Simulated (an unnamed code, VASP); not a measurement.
## One calculation of HfS2N2, two programs

```xyz
5
Lattice="3.5129 0.0000 0.0000 -1.7564 3.0423 0.0000 0.0000 0.0000 21.6400" Properties=species:S:1:pos:R:3 pbc="T T T"
Hf    0.0000    0.0000    5.5700
S     0.0000    2.0282    7.1400
S     0.0000    2.0282    4.0000
N    -0.5855    4.0563   10.0400
N    -0.5855    4.0563   11.1400
```

Alike in both runs: task single point; functional PBE; dispersion D3(BJ); k mesh 9 × 9 × 1; occupations gaussian, width 0.05 eV; no spin polarisation.

```csv
,VASP,unnamed code
version,VASP 6.6.1,unnamed code
potentials or method,"VASP PAW PBE potentials, release 64 (Hf_pv, S, N), cutoff 520 eV","scalar-relativistic, plane waves, PAW"
valence electrons in the cell,32,48
```

VASP gave:

| Property | Result |
| --- | --- |
| gap on the k mesh at the Fermi level (eV) | 1.06 |
| least direct gap on the mesh (eV) | 1.40 |
| rms of the force components (eV/Å) | 0.765 |

Problem. Which values does the unnamed code return?

Solution. gap on the k mesh at the Fermi level (eV): 1.05; least direct gap on the mesh (eV): 1.38; rms of the force components (eV/Å): 0.112.

Atom by atom the forces differ by 0.658 eV/Å (rms over components). One of these differences is far larger than is usual between the two programs; its cause wasn't traced. VASP's potentials hold 32 valence electrons a cell and the unnamed code's 48, so a difference there can come from the potentials and not from the codes. The unnamed code's warnings: xc potential rough in thin density.

Spin-orbit coupling is off throughout. Noted on VASP's run: the standard files for N, O and F lose accuracy on very short bonds.

Cost of the runs:

|  | VASP | unnamed code |
| --- | --- | --- |
| wall time | not given | 20 s |
| run on | 1 core | 1 thread |
| processor | Intel Xeon 6975P-C (Granite Rapids) | Intel Xeon 6975P-C (Granite Rapids) |
| launch command | `mpirun -np 1 vasp_std > vasp.out` | `dft run input.yaml --threads 1 --pin off --max-ram 3072MiB --backend cpu --events-out ev --progress --plain --runs-dir out` |

Each run was timed once on a host shared with other jobs, which can slow it. A run may also have computed things that aren't shown. The unnamed code was a development build.
